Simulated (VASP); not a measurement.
A run of VASP 6.6.1:

The input INCAR:

```
SYSTEM = SiC2
PREC = Accurate
ENCUT = 600
EDIFF = 1E-6
ISMEAR = 0
SIGMA = 0.1
LREAL = .False.
LASPH = .True.
NELM = 120
ALGO = Normal
ISIF = 2
LWAVE = .False.
LCHARG = .False.
GGA = PE
NBANDS = 13
GGA_COMPAT = .False.
```

KPOINTS

```
Automatic mesh
0
Gamma
  6 6 6
  0 0 0
```

The input POSCAR:

```
SiC2
1.0
    0.0000000000      2.4465762452      3.6688105595
    1.7440789994      0.0000000000      3.6688105595
    1.7440789994      2.4465762452      0.0000000000
Si C
1 2
Direct
    0.5000000000      0.5000000000      0.5000000000
    0.3430440429      0.3430440429      0.1569559571
    0.1569559571      0.1569559571      0.3430440429
```

Potentials or basis: VASP PAW PBE potentials, release 64 (Si, C).

Command:

```sh
$ cat potpaw_PBE.64/Si/POTCAR potpaw_PBE.64/C/POTCAR > POTCAR
$ mpirun -np 1 vasp_std > vasp.out
```

Hardware: 1 thread of Intel(R) Xeon(R) Processor (Emerald Rapids), with other jobs on the host.

Problem. How long does it take, and how much memory?

Solution. Run time: 16 s on 1 thread of Intel(R) Xeon(R) Processor (Emerald Rapids), on a shared host, peak memory 0.17 GiB. Counts: scf iterations 13, k points 46.
